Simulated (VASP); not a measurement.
# Cd4SeS3 (I-42m) in VASP: notebook

Runs on Cd4SeS3. Level: PBE. Tasks: single point.

Program: VASP 6.6.1. These are calculated values, not measurements. Logs are shortened: lines on timing, memory, paths and dates and some standing lists are left out, and cuts for length are marked.

## 1. The cell of the first run

The structure is tetragonal, space group I-42m (No. 121). Conventional cell: a = 5.800 Å, b = 5.800 Å, c = 11.599 Å, α = 90.00°, β = 90.00°, γ = 90.00°. Cd (site symmetry m) has 3 S at 2.51 Å and 1 Se at 2.51 Å within 3.3 Å. Within 3.3 Å of Se (site symmetry -42m) lie 4 Cd at 2.51 Å. S (site symmetry -4) has 4 Cd at 2.51 Å within 3.3 Å. Within 3.3 Å of S (site symmetry -42m) lie 4 Cd at 2.51 Å.

## 2. Single point, PBE

The input, INCAR:

```
PREC = Accurate ; ENCUT = 520
EDIFF = 1E-6 ; ISMEAR = 0
SIGMA = 0.1 ; LREAL = False
LASPH = True ; NELM = 80
ALGO = Normal ; ISIF = 2
LWAVE = False ; LCHARG = False
GGA = PE ; NBANDS = 46
```

The input, KPOINTS:

```
regular mesh
0
Gamma
  4 4 4
```

The input, POSCAR:

```
Cd4SeS3
1.0
   -2.8998242300      2.8998242300      5.7996484700
    2.8998242300     -2.8998242300      5.7996484700
    2.8998242300      2.8998242300     -5.7996484700
Cd Se S
4 1 3
Direct
    0.8750000000      0.3750000000      0.0000000000
    0.3750000000      0.8750000000      0.0000000000
    0.1250000000      0.1250000000      0.5000000000
    0.6250000000      0.6250000000      0.5000000000
    0.5000000000      0.5000000000      0.0000000000
    0.7500000000      0.2500000000      0.5000000000
    0.2500000000      0.7500000000      0.5000000000
    0.0000000000      0.0000000000      0.0000000000
```

Potentials or basis: VASP PAW PBE potentials, release 64 (Cd, Se, S).

Command:

```sh
$ cat potpaw_PBE.64/Cd/POTCAR potpaw_PBE.64/Se/POTCAR potpaw_PBE.64/S/POTCAR > POTCAR
$ mpirun -np 1 vasp_std > vasp.out
```

OUTCAR:

```text
PREC = Accurate
   ENCUT = 520
   EDIFF = 1E-6
   ISMEAR = 0
   LREAL = False
   LASPH = True
   NELM = 80
   ISIF = 2
   GGA = PE

 ion  position               nearest neighbor table
   1  0.875  0.375  0.000-   5 2.51   7 2.51   8 2.51   6 2.51
   2  0.375  0.875  0.000-   5 2.51   6 2.51   8 2.51   7 2.51
   3  0.125  0.125  0.500-   5 2.51   6 2.51   7 2.51   8 2.51
   4  0.625  0.625  0.500-   6 2.51   7 2.51   8 2.51   5 2.51
   5  0.500  0.500  0.000-   1 2.51   2 2.51   3 2.51   4 2.51
   6  0.750  0.250  0.500-   3 2.51   4 2.51   2 2.51   1 2.51
   7  0.250  0.750  0.500-   3 2.51   4 2.51   1 2.51   2 2.51
   8  0.000  0.000  0.000-   1 2.51   2 2.51   4 2.51   3 2.51

  LATTYP: Found a body centered tetragonal cell.
 ALAT       =     5.7996484600
 C/A-ratio  =     2.0000000034

  Lattice vectors:

 A1 = (  -2.8998242300,   2.8998242300,   5.7996484700)
 A2 = (   2.8998242300,  -2.8998242300,   5.7996484700)
 A3 = (   2.8998242300,   2.8998242300,  -5.7996484700)

Analysis of symmetry for initial positions (statically):
=====================================================================
 Subroutine PRICEL returns:
 Original cell was already a primitive cell.

 Routine SETGRP: Setting up the symmetry group for a
 body centered tetragonal supercell.

 Subroutine GETGRP returns: Found  8 space group operations
 (whereof  8 operations were pure point group operations)
 out of a pool of 16 trial point group operations.

The static configuration has the point symmetry D_2d.

Analysis of symmetry for dynamics (positions and initial velocities):
=====================================================================
 Subroutine PRICEL returns:
 Original cell was already a primitive cell.

 Routine SETGRP: Setting up the symmetry group for a
 body centered tetragonal supercell.

 Subroutine GETGRP returns: Found  8 space group operations
 (whereof  8 operations were pure point group operations)
 out of a pool of 16 trial point group operations.

The dynamic configuration has the point symmetry D_2d.

 Subroutine INISYM returns: Found  8 space group operations
 (whereof  8 operations are pure point group operations),
 and found     1 'primitive' translations

[... 93 lines left out ...]
   NELM   =     80;   NELMIN=  2; NELMDL= -5     # of ELM steps
   EDIFF  = 0.1E-05   stopping-criterion for ELM
   LREAL  =      F    real-space projection
   EDIFFG = 0.1E-04   stopping-criterion for IOM
   NSW    =      0    number of steps for IOM
   IBRION =     -1    ionic relax: 0-MD 1-quasi-New 2-CG
   NFREE  =      0    steps in history (QN), initial steepest desc. (CG)
   ISIF   =      2    stress and relaxation
   ISYM   =      2    0-nonsym 1-usesym 2-fastsym
   POTIM  = 0.5000    time-step for ionic-motion
   TEBEG  =    0.0;   TEEND  =   0.0 temperature during run
   PSTRESS=    0.0 pullay stress
   NELECT =      72.0000    total number of electrons
   NUPDOWN=      -1.0000    fix difference up-down
   EMIN   =  10.00;   EMAX   =-10.00  energy-range for DOS
   EFERMI =   0.00;   METHOD = LEGACY
   ISMEAR =     0;   SIGMA  =   0.10  broadening in eV -4-tet -1-fermi 0-gaus
   EFERMI_NEDOS =   21; number of points for ismear=-14 and -15
   IALGO  =     38    algorithm
   IMIX   =      4    mixing-type and parameters
     AMIX     =   0.40;   BMIX     =  1.00
     AMIX_MAG =   1.60;   BMIX_MAG =  1.00
  volume/ion in A,a.u.               =      24.38       164.56
  Fermi-wavevector in a.u.,A,eV,Ry     =   1.174313  2.219130 18.762595  1.379012
  Thomas-Fermi vector in A             =   2.310712
   LORBIT       =      0    0 simple, 1 ext, 2 COOP (PROOUT), +10 PAW based schemes
   GGA     = PE    functional components
   LHFCALC =     F    Hartree Fock is set to
   AEXX    =    0.0000 exact exchange contribution
   IVDW    =     0    specifies the selected vdW correction
   LEPSILON=     F    determine dielectric tensor
   LRPA    =     F    only Hartree local field effects (RPA)
 non-spin polarized calculation
 Gauss-broadening in eV      SIGMA  =   0.10
  energy-cutoff  :      520.00
  volume of cell :      195.08
 maximum number of plane-waves:      5293
 NGX is ok and might be reduce to    54

 number of electron      71.9999985 magnetization

 Free energy of the ion-electron system (eV)
  ---------------------------------------------------
  ext. energy  EPLUGINS =         0.00000000
  ---------------------------------------------------
  free energy    TOTEN  =       -23.40487087 eV

  energy without entropy =      -23.40487087  energy(sigma->0) =      -23.40487087

 E-fermi :   2.0866     XC(G=0):  -9.3126

 val. band max:        1.6435858603   @ k =   0.0000   0.0000   0.0000
 cond. band min:       2.7625438830   @ k =   0.0000   0.0000   0.0000
 fundamental gap:      1.1189580227
 Fermi energy:         2.0866295520

 k-point     1 :       0.0000    0.0000    0.0000
  band No.  band energies     occupation
      1     -11.2251      2.00000
      2     -10.6187      2.00000
      3     -10.3538      2.00000
      4     -10.3482      2.00000
      5      -6.3436      2.00000
      6      -6.3422      2.00000
[... 626 lines left out ...]
     45       9.7084      0.00000
     46       9.7144      0.00000

------------------------ aborting loop because EDIFF is reached ----------------------------------------

  FORCE on cell =-STRESS in cart. coord.  units (eV):
  Direction    XX          YY          ZZ          XY          YZ          ZX
  --------------------------------------------------------------------------------------
  -------------------------------------------------------------------------------------
  Total        8.4463368      8.4463368      8.4429104      0.0000000     -0.0000000      0.0000000
  in kB       69.3703631     69.3703631     69.3422213      0.0000000     -0.0000000      0.0000000
  external PRESSURE =      69.3609825 kB  Pullay stress =       0.0000000 kB

 VOLUME and BASIS-vectors are now :
 -----------------------------------------------------------------------------
  energy-cutoff  :      520.00
  volume of cell :      195.08
      direct lattice vectors                 reciprocal lattice vectors
    -2.899824230  2.899824230  5.799648470     0.000000000  0.172424244  0.086212122
     2.899824230 -2.899824230  5.799648470     0.172424244  0.000000000  0.086212122
     2.899824230  2.899824230 -5.799648470     0.172424244  0.172424244  0.000000000

 POSITION                                       TOTAL-FORCE (eV/Angst)
 -----------------------------------------------------------------------------------
     -1.44991      1.44991      7.24956        -0.416815      0.416815      0.408011
      1.44991     -1.44991      7.24956         0.416815     -0.416815      0.408011
      1.44991      1.44991     -1.44991        -0.416815     -0.416815     -0.408011
      1.44991      1.44991      4.34974         0.416815      0.416815     -0.408011
      0.00000      0.00000      5.79965        -0.000000     -0.000000     -0.000000
      0.00000      2.89982      2.89982        -0.000000     -0.000000     -0.000000
      2.89982      0.00000      2.89982         0.000000     -0.000000     -0.000000
      0.00000      0.00000      0.00000         0.000000     -0.000000     -0.000000
 -----------------------------------------------------------------------------------
    total drift:                               -0.000006     -0.000006     -0.000006

  FREE ENERGIE OF THE ION-ELECTRON SYSTEM (eV)
  ---------------------------------------------------
  free  energy   TOTEN  =       -23.4048708710 eV

  energy  without entropy=      -23.4048708710  energy(sigma->0) =      -23.40487087
```

stdout:

```text
POSCAR found type information on POSCAR CdSeS
 POSCAR found :  3 types and       8 ions
 scaLAPACK will be used
 LDA part: xc-table for (Slater+PW92), standard interpolation
 POSCAR, INCAR and KPOINTS ok, starting setup
 FFT: planning ... GRIDC
 FFT: planning ... GRID_SOFT
 FFT: planning ... GRID
 WAVECAR not read
 entering main loop
```

Wall time 4.8 min (1 thread of Intel Xeon Platinum 8488C (Sapphire Rapids), shared host); peak memory 0.43 GiB.

Results:

| Quantity | Value |
| --- | --- |
| Free energy | -23.4049 eV |
| Pressure | 6.9 GPa |
| Largest force | 0.717 eV/Å |
| Band gap on the k mesh | 1.12 eV |

Forces in eV/Å, atoms in the order of the input:
```
Cd  -0.417  0.417  0.408
Cd   0.417 -0.417  0.408
Cd  -0.417 -0.417 -0.408
Cd   0.417  0.417 -0.408
Se   0.000  0.000  0.000
S    0.000  0.000  0.000
S    0.000  0.000  0.000
S    0.000  0.000  0.000
```

Levels at points of the mesh, in eV from the valence-band top:
| k point | band 32 | band 33 | band 34 | band 35 | band 36 | band 37 | band 38 | band 39 | band 40 | band 41 |
| --- | --- | --- | --- | --- | --- | --- | --- | --- | --- | --- |
| (0.00, 0.00, 0.00) | -2.05 | -2.05 | 0.00 | 0.00 | 0.00 | 1.12 | 3.35 | 4.24 | 5.24 | 5.51 |
| (0.50, 0.00, 0.00) | -1.57 | -1.54 | -1.49 | -0.88 | -0.77 | 3.84 | 3.96 | 4.90 | 4.93 | 5.23 |
| (0.50, 0.50, 0.00) | -0.89 | -0.89 | -0.80 | -0.76 | -0.74 | 2.89 | 2.96 | 4.30 | 4.32 | 5.98 |
| (0.50, 0.50, 0.50) | -2.04 | -1.17 | -1.17 | -1.08 | -1.08 | 3.31 | 3.38 | 3.59 | 3.71 | 4.25 |

Caveat: the cell stands under pressure.

(Part 1 of 3 ends here.)
